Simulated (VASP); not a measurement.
B:

```xyz
12
Lattice="1.6337 0.0000 0.0000 -0.0008 2.8592 0.0000 -0.4390 -0.2903 23.8001" Properties=species:S:1:pos:R:3 pbc="T T T"
B     0.5432    1.9693   22.4048
B    -0.2701    0.5360   21.5415
B     0.5511    1.7458    6.6653
B     1.3691    0.3194    5.8225
B     0.6074    1.8727   13.3861
B    -0.2127    0.4399   14.2514
B     1.2678    1.6458    9.0874
B     0.4478    0.2114    9.9415
B    -0.2667   -0.0217   18.1942
B     0.5519    1.4055   17.3545
B     0.0630    1.9303    2.4955
B     0.8791    0.4998    1.6559
```

* Program: VASP 6.6.1
* Task: relaxation of cell and atoms
* Functional: PBE
* Potentials or basis: VASP PAW PBE potentials, release 64 (B)
* Cutoff: 600 eV
* k mesh: 10 × 6 × 1
* Occupations: gaussian, width 0.1 eV
* Spin: no spin polarisation

At the start: pressure -0.8 GPa; volume 9.26 Å³/atom.

**Question.** How do energy, volume and symmetry change on relaxing?

**Answer.** Over 31 steps the energy falls by 11.0 meV/atom and the volume is 9.04 Å³/atom (-2.4 %); space group P1 (No. 1, to 0.1 Å) before and after.

Step by step:
```
step  energy change (eV)  largest force (eV/Å)  pressure (GPa)  volume (Å³)
   1              0.0000                0.2558           -0.84       111.17
   2              0.0013                0.1745            2.84       110.38
   3             -0.0197                0.2059            0.93       110.79
   4             -0.0282                0.1218           -0.31       111.41
   5             -0.0283                0.1174           -0.47       111.49
   6             -0.0330                0.1286           -0.22       111.31
   7             -0.0391                0.2097            0.56       110.78
   8             -0.0418                0.2091            0.48       110.79
   9             -0.0494                0.2141            0.26       110.81
  10             -0.0637                0.2380           -0.16       110.85
  11             -0.0898                0.2619           -0.97       110.91
  12             -0.0995                0.2421           -2.57       110.96
  13             -0.1037                0.1933           -2.03       110.96
  14             -0.1072                0.1922           -1.88       110.88
  15             -0.1155                0.1891           -1.43       110.65
  16             -0.1217                0.1841           -0.49       110.18
  17             -0.1232                0.1645           -0.43       110.14
  18             -0.1263                0.1071           -0.22       110.00
  19             -0.1277                0.0714            0.20       109.73
  20             -0.1280                0.0511            0.07       109.81
  21             -0.1283                0.0459           -0.03       109.82
  22             -0.1288                0.0406           -0.33       109.84
  23             -0.1291                0.0462           -0.25       109.78
  24             -0.1295                0.0637           -0.01       109.57
  25             -0.1299                0.0588           -0.01       109.49
  26             -0.1309                0.0444           -0.02       109.23
  27             -0.1313                0.0648           -0.02       108.72
  28             -0.1314                0.0561           -0.02       108.86
  29             -0.1317                0.0524            0.06       108.76
  30             -0.1322                0.0422            0.26       108.47
  31             -0.1325                0.0381            0.12       108.50
```

Final structure:
```cif
data_structure
_symmetry_space_group_name_H-M 'P 1'
_symmetry_Int_Tables_number 1
_cell_length_a 1.6253
_cell_length_b 2.8769
_cell_length_c 23.3090
_cell_angle_alpha 95.436
_cell_angle_beta 89.769
_cell_angle_gamma 89.996
_cell_volume 108.50
loop_
_atom_site_label
_atom_site_type_symbol
_atom_site_fract_x
_atom_site_fract_y
_atom_site_fract_z
_atom_site_occupancy
B1 B 0.58154 0.81898 0.94233 1
B2 B 0.08400 0.28784 0.90613 1
B3 B 0.38893 0.64650 0.27093 1
B4 B 0.89092 0.11887 0.23469 1
B5 B 0.52928 0.71799 0.56561 1
B6 B 0.02678 0.24897 0.60197 1
B7 B 0.90052 0.61167 0.39231 1
B8 B 0.39822 0.13871 0.42864 1
B9 B 0.03640 0.06418 0.76257 1
B10 B 0.53869 0.53400 0.72641 1
B11 B 0.06141 0.67190 0.10233 1
B12 B 0.56330 0.14038 0.06609 1
```

Caveat: the k points lie up to 0.39 Å⁻¹ apart in the final cell, too coarse for converged energies and pressures of a metal.

Time and hardware: the PBE cell relaxation behind this (12 atoms in its input) needed 56 min on one MPI rank of Intel Xeon 8259CL. Command: `mpirun -np 1 vasp_std > vasp.out`. The host was shared, so the time is rough.
